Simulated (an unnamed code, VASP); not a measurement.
# Two plane-wave programs on Nb

```
Nb
1.0
    -1.62489    1.62489    1.62489
     1.62489   -1.62489    1.62489
     1.62489    1.62489   -1.62489
Nb
1
Direct
  0.00000 0.00000 0.00000
```

Alike in both runs: functional LDA; k mesh 16 × 16 × 16; occupations fermi-dirac, width 0.15 eV; no spin polarisation.

The unnamed code relaxed the structure, and its values are those at the end. VASP's run is a single point on that final structure, the one shown.

|  | VASP | unnamed code |
| --- | --- | --- |
| version | VASP 6.6.1 | unnamed code |
| potentials or method | VASP PAW LDA potentials, release 64 (Nb_sv), cutoff 520 eV | scalar-relativistic, plane waves, PAW |
| valence electrons in the cell | 13 | 13 |

|  | VASP | unnamed code | unnamed code less VASP |
| --- | --- | --- | --- |
| gap on the k mesh at the Fermi level (eV) | none | none | - |
| pressure (GPa) | -0.2 | 0.0 | +0.15 |

LDA's correlation is that of Perdew and Zunger in VASP and of Perdew and Wang (1992) in the unnamed code. A gap of «none» marks a metal or a gap that the smearing closes.

Run times:

|  | unnamed code | VASP |
| --- | --- | --- |
| wall time | 2.3 s | not given |
| run on | 4 threads | 1 core |
| processor | Arm Neoverse V1 | Intel Xeon 8259CL |
| launch command | `dft run input.yaml --threads 4 --pin off --max-ram 10240MiB --backend cpu --events-out ev --progress --plain --runs-dir out` | `mpirun -np 1 vasp_std > vasp.out` |

Each time is that of a single run on a shared host, so it is rough. The unnamed code's time covers its whole relaxation, of 4 steps. The unnamed code was a development build.
